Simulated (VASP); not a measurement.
# TaF3 (Pm-3m) in VASP: a series of runs

TaF3 is run at these levels: PBE+U; tasks: single point.

Everything below comes from runs of VASP 6.6.1. Logs are shortened: lines on timing, memory, paths and dates and some standing lists are left out, and cuts for length are marked.

**1. The cell of the first run**

The structure is cubic, space group Pm-3m (No. 221). Conventional cell: a = 3.901 Å, b = 3.901 Å, c = 3.901 Å, α = 90.00°, β = 90.00°, γ = 90.00°. Within 2.6 Å of Ta (site symmetry m-3m) lie 6 F at 1.95 Å. Within 2.6 Å of F (site symmetry 4/mmm) lie 2 Ta at 1.95 Å. Within 2.6 Å of F (site symmetry 4/mmm) lie 2 Ta at 1.95 Å.

**2. Single point, PBE+U, collinear spin**

The input, INCAR:

```
ALGO = Normal
EDIFF = 1E-6
ENCUT = 600
GGA = PE
GGA_COMPAT = F
ISIF = 2
ISMEAR = 0
ISPIN = 2
LASPH = T
LCHARG = F
LDAU = T
LDAUJ = 0 0
LDAUL = 2 -1
LDAUPRINT = 1
LDAUTYPE = 2
LDAUU = 8 0
LMAXMIX = 4
LORBIT = 11
LREAL = F
LWAVE = F
MAGMOM = 2 -2 0 0 0 0 0 0
NBANDS = 46
NELM = 200
PREC = Accurate
SIGMA = 0.05
```

The input, KPOINTS:

```
k-points
0
Gamma
  5 5 3
```

The input, POSCAR:

```
TaF3
1.0
    3.9012005900      0.0000000000      0.0000000000
    0.0000000000      3.9012005900      0.0000000000
    0.0000000000      0.0000000000      7.8024011800
Ta F
2 6
Direct
    0.0000000000      0.0000000000      0.0000000000
    0.0000000000      0.0000000000      0.5000000000
    0.5000000000      0.0000000000      0.0000000000
    0.0000000000      0.5000000000      0.0000000000
    0.0000000000      0.0000000000      0.2500000000
    0.5000000000      0.0000000000      0.5000000000
    0.0000000000      0.5000000000      0.5000000000
    0.0000000000      0.0000000000      0.7500000000
```

Potentials or basis: VASP PAW PBE potentials, release 64 (Ta_pv, F).

On the command line:

```console
$ cat potpaw_PBE.64/Ta_pv/POTCAR potpaw_PBE.64/F/POTCAR > POTCAR
$ mpirun -np 1 vasp_std > vasp.out
```

OUTCAR:

```text
EDIFF = 1E-6
   ENCUT = 600
   GGA = PE
   ISIF = 2
   ISMEAR = 0
   ISPIN = 2
   LASPH = T
   LORBIT = 11
   LREAL = F
   NELM = 200
   PREC = Accurate

 ion  position               nearest neighbor table
   1  0.000  0.000  0.000-   3 1.95   4 1.95   5 1.95   8 1.95   4 1.95   3 1.95
   2  0.000  0.000  0.500-   5 1.95   6 1.95   7 1.95   8 1.95   7 1.95   6 1.95
   3  0.500  0.000  0.000-   1 1.95   1 1.95
   4  0.000  0.500  0.000-   1 1.95   1 1.95
   5  0.000  0.000  0.250-   1 1.95   2 1.95
   6  0.500  0.000  0.500-   2 1.95   2 1.95
   7  0.000  0.500  0.500-   2 1.95   2 1.95
   8  0.000  0.000  0.750-   1 1.95   2 1.95

  LATTYP: Found a simple tetragonal cell.
 ALAT       =     3.9012005900
 C/A-ratio  =     2.0000000000

  Lattice vectors:

 A1 = (   3.9012005900,   0.0000000000,   0.0000000000)
 A2 = (   0.0000000000,   3.9012005900,   0.0000000000)
 A3 = (   0.0000000000,   0.0000000000,   7.8024011800)

Analysis of symmetry for initial positions (statically):
=====================================================================
 Subroutine PRICEL returns following result:

  LATTYP: Found a simple cubic cell.
 ALAT       =     3.9012005900
[... 12 lines left out ...]
 Subroutine GETGRP returns: Found 16 space group operations
 (whereof 16 operations were pure point group operations)
 out of a pool of 16 trial point group operations.

The static configuration has the point symmetry D_4h.

Analysis of symmetry for dynamics (positions and initial velocities):
=====================================================================
 Subroutine PRICEL returns following result:

  LATTYP: Found a simple cubic cell.
 ALAT       =     3.9012005900
[... 12 lines left out ...]
 Subroutine GETGRP returns: Found 16 space group operations
 (whereof 16 operations were pure point group operations)
 out of a pool of 16 trial point group operations.

The dynamic configuration has the point symmetry D_4h.

Analysis of structural, dynamic, and magnetic symmetry:
=====================================================================
 Subroutine PRICEL returns following result:

  LATTYP: Found a simple cubic cell.
 ALAT       =     3.9012005900
[... 12 lines left out ...]
 Subroutine GETGRP returns: Found 16 space group operations
 (whereof 16 operations were pure point group operations)
 out of a pool of 16 trial point group operations.

The overall configuration has the point symmetry D_4h.

 Subroutine INISYM returns: Found 16 space group operations
 (whereof 16 operations are pure point group operations),
 and found     2 'primitive' translations

[... 200 lines left out ...]
  ext. energy  EPLUGINS =         0.00000000
  ---------------------------------------------------
  free energy    TOTEN  =       -41.67651650 eV

  energy without entropy =      -41.67651650  energy(sigma->0) =      -41.67651650

 E-fermi :   3.6656     XC(G=0):  -8.9456

 val. band max:        3.2979834905   @ k =   0.4000   0.4000   0.3333
 cond. band min:       4.5795357312   @ k =   0.0000   0.0000   0.0000
 fundamental gap:      1.2815522407
 Fermi energy:         3.6656347875

 spin component 1

 k-point     1 :       0.0000    0.0000    0.0000
  band No.  band energies     occupation
      1     -32.7635      1.00000
      2     -32.7635      1.00000
      3     -32.3535      1.00000
      4     -31.8647      1.00000
      5     -31.8647      1.00000
      6     -30.9360      1.00000
[... 553 lines left out ...]
     43      11.9786      0.00000
     44      12.3838      0.00000
 Fermi energy:         3.6656347875

 spin component 2

 k-point     1 :       0.0000    0.0000    0.0000
  band No.  band energies     occupation
      1     -32.7635      1.00000
      2     -32.7635      1.00000
      3     -32.3535      1.00000
      4     -31.8647      1.00000
      5     -31.8647      1.00000
      6     -30.9360      1.00000
[... 553 lines left out ...]
     43      11.9786      0.00000
     44      12.3838      0.00000
 [bands above 44 left out]

------------------------ aborting loop because EDIFF is reached ----------------------------------------

  FORCE on cell =-STRESS in cart. coord.  units (eV):
  Direction    XX          YY          ZZ          XY          YZ          ZX
  --------------------------------------------------------------------------------------
  -------------------------------------------------------------------------------------
  Total       32.9052133     32.9052133     37.5930493      0.0000000      0.0000000      0.0000000
  in kB      443.9667575    443.9667575    507.2164121      0.0000000      0.0000000      0.0000000
  external PRESSURE =     465.0499757 kB  Pullay stress =       0.0000000 kB

 VOLUME and BASIS-vectors are now :
 -----------------------------------------------------------------------------
  energy-cutoff  :      600.00
  volume of cell :      118.75
      direct lattice vectors                 reciprocal lattice vectors
     3.901200590  0.000000000  0.000000000     0.256331346  0.000000000  0.000000000
     0.000000000  3.901200590  0.000000000     0.000000000  0.256331346  0.000000000
     0.000000000  0.000000000  7.802401180     0.000000000  0.000000000  0.128165673

 POSITION                                       TOTAL-FORCE (eV/Angst)
 -----------------------------------------------------------------------------------
      0.00000      0.00000      0.00000        -0.000000     -0.000000     -0.000000
      0.00000      0.00000      3.90120        -0.000000     -0.000000     -0.000000
      1.95060      0.00000      0.00000         0.000000     -0.000000     -0.000000
      0.00000      1.95060      0.00000        -0.000000      0.000000     -0.000000
      0.00000      0.00000      1.95060        -0.000000     -0.000000     -0.000000
      1.95060      0.00000      3.90120         0.000000     -0.000000     -0.000000
      0.00000      1.95060      3.90120        -0.000000      0.000000     -0.000000
      0.00000      0.00000      5.85180        -0.000000     -0.000000      0.000000
 -----------------------------------------------------------------------------------
    total drift:                                0.000000      0.000000     -0.000000

  FREE ENERGIE OF THE ION-ELECTRON SYSTEM (eV)
  ---------------------------------------------------
  free  energy   TOTEN  =       -41.6765164955 eV

  energy  without entropy=      -41.6765164955  energy(sigma->0) =      -41.67651650

 total charge

# of ion       s       p       d       tot
------------------------------------------
    1        0.262   6.260   2.509   9.031
    2        0.262   6.260   2.509   9.031
    3        1.736   4.482   0.000   6.217
    4        1.736   4.482   0.000   6.217
    5        1.733   4.476   0.000   6.209
    6        1.736   4.482   0.000   6.217
    7        1.736   4.482   0.000   6.217
    8        1.733   4.476   0.000   6.209
--------------------------------------------------
tot         10.934  39.397   5.019  55.351

 magnetization (x)

# of ion       s       p       d       tot
------------------------------------------
    1        0.011   0.008   1.636   1.655
    2       -0.011  -0.008  -1.636  -1.655
    3       -0.001   0.024   0.000   0.023
    4       -0.001   0.024   0.000   0.023
    5        0.000   0.000   0.000   0.000
    6        0.001  -0.024   0.000  -0.023
    7        0.001  -0.024   0.000  -0.023
    8        0.000   0.000   0.000   0.000
--------------------------------------------------
tot          0.000   0.000   0.000   0.000
```

OSZICAR:

```text
N       E                     dE             d eps       ncg     rms          rms(c)
DAV:   1     0.649544298872E+03    0.64954E+03   -0.38855E+04  2208   0.153E+03
DAV:   2     0.299605477741E+01   -0.64655E+03   -0.62519E+03  2644   0.427E+02
DAV:   3    -0.429229979552E+02   -0.45919E+02   -0.45461E+02  2666   0.113E+02
DAV:   4    -0.435100410495E+02   -0.58704E+00   -0.58516E+00  2608   0.137E+01
DAV:   5    -0.435181081136E+02   -0.80671E-02   -0.80631E-02  2704   0.151E+00    0.436E+01
DAV:   6    -0.393944728262E+02    0.41236E+01   -0.23741E+01  2564   0.327E+01    0.213E+01
DAV:   7    -0.398898649594E+02   -0.49539E+00   -0.22451E+00  2502   0.733E+00    0.122E+01
DAV:   8    -0.408390710555E+02   -0.94921E+00   -0.72175E-01  2496   0.519E+00    0.450E+00
DAV:   9    -0.413652836554E+02   -0.52621E+00   -0.54364E-01  2528   0.391E+00    0.190E+00
DAV:  10    -0.415602980166E+02   -0.19501E+00   -0.78219E-02  2522   0.167E+00    0.117E+00
DAV:  11    -0.416685429740E+02   -0.10824E+00   -0.67167E-02  2496   0.148E+00    0.585E-01
DAV:  12    -0.416763332946E+02   -0.77903E-02   -0.60625E-03  2578   0.487E-01    0.283E-01
DAV:  13    -0.416764809175E+02   -0.14762E-03   -0.47531E-04  2496   0.146E-01    0.130E-01
DAV:  14    -0.416764955224E+02   -0.14605E-04   -0.17012E-04  2452   0.932E-02    0.282E-02
DAV:  15    -0.416765159233E+02   -0.20401E-04   -0.36691E-05  2508   0.343E-02    0.106E-02
DAV:  16    -0.416765164955E+02   -0.57226E-06   -0.14754E-06  2094   0.970E-03
   1 F= -.41676516E+02 E0= -.41676516E+02  d E =-.996193E-26  mag=    -0.0000
```

Run time: 4.4 min. Hardware: 1 thread of Oxide Virtual Turin-like, shared host; peak memory 0.31 GiB.

What came out:

```yaml
Free_energy: -41.6765 eV
Pressure: 46.5 GPa
Band_gap_on_the_k_mesh: 1.28 eV
Net_moment: 0.00 μB per cell
Site_moments: Ta +1.66, -1.66; F +0.02, +0.00, -0.02 (each value once) μB
Valence_electrons_inside_the_program's_atomic_spheres: Ta 9.03; F 6.22, 6.21 (each value once)
```

Stress tensor (GPa, compression positive):
```
44.40  0.00  0.00
 0.00 44.40  0.00
 0.00  0.00 50.72
```

Eigenvalues of the final occupation matrices:
```tsv
site	spin	trace	eigenvalues
site 1 d	1	2.11	0.05 0.17 0.17 0.86 0.86
site 1 d	2	0.45	0.04 0.05 0.05 0.16 0.16
site 2 d	1	0.45	0.04 0.05 0.05 0.16 0.16
site 2 d	2	2.11	0.05 0.17 0.17 0.86 0.86
```

Caveat: the stress differs along the axes, from 44 to 51 GPa; spin-orbit coupling is left out, which moves the levels of the heavy elements; an odd mesh through Γ misses points on the zone boundary, where band edges can lie.

**3. Single point, PBE+U, collinear spin**

The input, INCAR:

```
SYSTEM = TaF3
PREC = Accurate
ENCUT = 600
EDIFF = 1E-6
ISMEAR = 0
SIGMA = 0.05
LREAL = .FALSE.
LASPH = .TRUE.
NELM = 200
ALGO = Normal
ISIF = 2
LWAVE = .FALSE.
LCHARG = .FALSE.
ISPIN = 2
MAGMOM = 0.84 -0.84 0.05 0.05 0 -0.05 -0.05 0
LORBIT = 11
LMAXMIX = 4
LDAU = .TRUE.
LDAUTYPE = 2
LDAUL = 2 -1
LDAUU = 8 0
LDAUJ = 0 0
LDAUPRINT = 1
GGA = PE
NBANDS = 46
GGA_COMPAT = .FALSE.
```

The input, KPOINTS:

```
regular mesh
0
G
  5 5 3
  0 0 0
```

POSCAR is that of step 2.

Potentials or basis: VASP PAW PBE potentials, release 64 (Ta_pv, F).

On the command line:

```console
$ cat potpaw_PBE.64/Ta_pv/POTCAR potpaw_PBE.64/F/POTCAR > POTCAR
$ mpirun -np 1 vasp_std > vasp.out
```

OUTCAR:

```text
SYSTEM = TaF3
   PREC = Accurate
   ENCUT = 600
   EDIFF = 1E-6
   ISMEAR = 0
   LREAL = .FALSE.
   LASPH = .TRUE.
   NELM = 200
   ISIF = 2
   ISPIN = 2
   LORBIT = 11
   GGA = PE

 ion  position               nearest neighbor table
   1  0.000  0.000  0.000-   3 1.95   4 1.95   5 1.95   8 1.95   4 1.95   3 1.95
   2  0.000  0.000  0.500-   5 1.95   6 1.95   7 1.95   8 1.95   7 1.95   6 1.95
   3  0.500  0.000  0.000-   1 1.95   1 1.95
   4  0.000  0.500  0.000-   1 1.95   1 1.95
   5  0.000  0.000  0.250-   1 1.95   2 1.95
   6  0.500  0.000  0.500-   2 1.95   2 1.95
   7  0.000  0.500  0.500-   2 1.95   2 1.95
   8  0.000  0.000  0.750-   1 1.95   2 1.95

  LATTYP: Found a simple tetragonal cell.
 ALAT       =     3.9012005900
 C/A-ratio  =     2.0000000000
[... 1455 lines left out ...]
      0.00000      0.00000      1.95060         0.000000     -0.000000      0.000000
      1.95060      0.00000      3.90120         0.000000      0.000000     -0.000000
      0.00000      1.95060      3.90120        -0.000000     -0.000000      0.000000
      0.00000      0.00000      5.85180         0.000000     -0.000000      0.000000
 -----------------------------------------------------------------------------------
    total drift:                                0.000000      0.000000     -0.000000

  FREE ENERGIE OF THE ION-ELECTRON SYSTEM (eV)
  ---------------------------------------------------
  free  energy   TOTEN  =       -40.1427031030 eV

  energy  without entropy=      -40.1380642816  energy(sigma->0) =      -40.14038369

 total charge

# of ion       s       p       d       tot
------------------------------------------
    1        0.262   6.259   2.473   8.994
    2        0.262   6.259   2.473   8.994
    3        1.735   4.461   0.000   6.196
    4        1.735   4.461   0.000   6.196
    5        1.735   4.470   0.000   6.206
    6        1.735   4.461   0.000   6.196
    7        1.735   4.461   0.000   6.196
    8        1.735   4.470   0.000   6.206
--------------------------------------------------
tot         10.935  39.302   4.947  55.184

 magnetization (x)

# of ion       s       p       d       tot
------------------------------------------
    1        0.012   0.010   1.599   1.621
    2       -0.012  -0.010  -1.599  -1.621
    3       -0.001  -0.002   0.000  -0.003
    4       -0.001  -0.002   0.000  -0.003
    5        0.000   0.000   0.000   0.000
    6        0.001   0.002   0.000   0.003
    7        0.001   0.002   0.000   0.003
    8        0.000   0.000   0.000   0.000
--------------------------------------------------
tot          0.000   0.000   0.000   0.000
```

OSZICAR:

```text
N       E                     dE             d eps       ncg     rms          rms(c)
DAV:   1     0.648924595569E+03    0.64892E+03   -0.38853E+04  2208   0.153E+03
DAV:   2     0.295460809958E+01   -0.64597E+03   -0.62512E+03  2652   0.427E+02
DAV:   3    -0.427903025713E+02   -0.45745E+02   -0.45312E+02  2642   0.113E+02
DAV:   4    -0.433954150747E+02   -0.60511E+00   -0.60266E+00  2584   0.137E+01
DAV:   5    -0.434039072106E+02   -0.84921E-02   -0.84881E-02  2762   0.153E+00    0.432E+01
DAV:   6    -0.388685004372E+02    0.45354E+01   -0.23007E+01  2518   0.329E+01    0.207E+01
DAV:   7    -0.396975284811E+02   -0.82903E+00   -0.35728E+00  2414   0.867E+00    0.117E+01
DAV:   8    -0.400645986789E+02   -0.36707E+00   -0.10968E+00  2500   0.517E+00    0.233E+00
DAV:   9    -0.401194171687E+02   -0.54818E-01   -0.13356E-01  2346   0.202E+00    0.756E-01
DAV:  10    -0.401336202378E+02   -0.14203E-01   -0.10509E-02  2412   0.621E-01    0.399E-01
DAV:  11    -0.401404440337E+02   -0.68238E-02   -0.31745E-03  2322   0.311E-01    0.225E-01
DAV:  12    -0.401424366631E+02   -0.19926E-02   -0.13042E-03  2406   0.194E-01    0.888E-02
DAV:  13    -0.401426834344E+02   -0.24677E-03   -0.16395E-04  2468   0.794E-02    0.426E-02
DAV:  14    -0.401427042837E+02   -0.20849E-04   -0.79595E-05  2418   0.478E-02    0.119E-02
DAV:  15    -0.401427027900E+02    0.14938E-05   -0.30899E-06  2462   0.117E-02    0.518E-03
DAV:  16    -0.401427031030E+02   -0.31304E-06   -0.89476E-07  2004   0.607E-03
   1 F= -.40142703E+02 E0= -.40140384E+02  d E =-.463882E-02  mag=    -0.0000
```

stdout:

```text
POSCAR found type information on POSCAR TaF
 POSCAR found :  2 types and       8 ions
 scaLAPACK will be used
 LDA part: xc-table for (Slater+PW92), standard interpolation
 POSCAR, INCAR and KPOINTS ok, starting setup
 FFT: planning ... GRIDC
 FFT: planning ... GRID_SOFT
 FFT: planning ... GRID
 WAVECAR not read
 entering main loop
```

It took 5.1 min on 1 thread of Oxide Virtual Turin-like, shared host; peak memory 0.31 GiB.

What came out:

- Free energy: -40.1427 eV
- Pressure: 42.4 GPa
- Band gap on the k mesh: zero (filled and empty bands overlap)
- Net moment: 0.00 μB per cell
- Site moments: Ta +1.62, -1.62; F -0.00, +0.00 (each value once) μB
- Valence electrons inside the program's atomic spheres: Ta 8.99; F 6.20, 6.21 (each value once)

Stress tensor (GPa, compression positive):
```
41.87  0.00  0.00
 0.00 41.87  0.00
 0.00  0.00 43.53
```

Eigenvalues of the final occupation matrices:
```csv
site,spin,trace,eigenvalues
site 1 d,1,2.07,0.17 0.17 0.50 0.50 0.73
site 1 d,2,0.45,0.04 0.05 0.05 0.16 0.16
site 2 d,1,0.45,0.04 0.05 0.05 0.16 0.16
site 2 d,2,2.07,0.17 0.17 0.50 0.50 0.73
```

Caveat: the cell stands under pressure; spin-orbit coupling is left out, which moves the levels of the heavy elements.

The gap in the log of VASP goes by the Fermi energy; the results here count the filled bands.